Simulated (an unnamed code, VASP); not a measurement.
## KB3H8: VASP beside the unnamed code

```
K B H
1.0
     3.71281   -4.04043    0.00000
     3.71281    4.04043    0.00000
     0.00000    0.00000    8.19595
K B H
2 6 16
Direct
  0.66998 0.33002 0.75000
  0.33002 0.66998 0.25000
  0.27870 0.72130 0.64039
  0.72130 0.27870 0.14039
  0.72130 0.27870 0.35961
  0.27870 0.72130 0.85961
  0.08930 0.91070 0.75000
  0.91070 0.08930 0.25000
  0.20131 0.52231 0.58919
  0.79869 0.47769 0.08919
  0.52231 0.20131 0.41081
  0.47769 0.79869 0.91081
  0.79869 0.47769 0.41081
  0.20131 0.52231 0.91081
  0.47769 0.79869 0.58919
  0.52231 0.20131 0.08919
  0.13560 0.86440 0.57686
  0.86440 0.13560 0.07686
  0.86440 0.13560 0.42314
  0.13560 0.86440 0.92314
  0.87107 0.85507 0.75000
  0.12893 0.14493 0.25000
  0.85507 0.87107 0.25000
  0.14493 0.12893 0.75000
```

Alike in both runs: task electric field gradients; functional PBE; k mesh 6 × 6 × 4; occupations fermi-dirac, width 0.05 eV; no spin polarisation.

```csv
,VASP,unnamed code
version,VASP 6.6.1,unnamed code
potentials or method,"VASP PAW PBE potentials, release 64 (K_sv, B, H)","plane-wave PAW, scalar-relativistic"
plane-wave cutoff (eV),520,420
valence electrons in the cell,52,52
```

The unnamed code gave:

- gap on the k mesh at the Fermi level (eV): 5.68
- pressure (GPa): 0.1
- traceless stress, the component that is largest in VASP (GPa): 0.14
- rms of the force components (eV/Å): 0.012
- size of Vzz on the site where it differs most (V/Å²): 21.7

**Question.** What did VASP give for the same quantities?

**Answer.** gap on the k mesh at the Fermi level (eV): 5.68; pressure (GPa): 0.0; traceless stress, the component that is largest in VASP (GPa): 0.13; rms of the force components (eV/Å): 0.012; size of Vzz on the site where it differs most (V/Å²): 24.7.

Atom by atom the forces differ by 0.005 eV/Å (rms over components).

How long it took:

- unnamed code: 30 s of wall time on 1 thread of an Arm Neoverse V2, started by `dft run input.yaml --threads 1 --pin off --max-ram 2560MiB --backend cpu --events-out ev --progress --plain --runs-dir out`.

Each run was timed once on a host shared with other jobs, which can slow it. A run may also have computed things that aren't shown. The unnamed code was a development build.
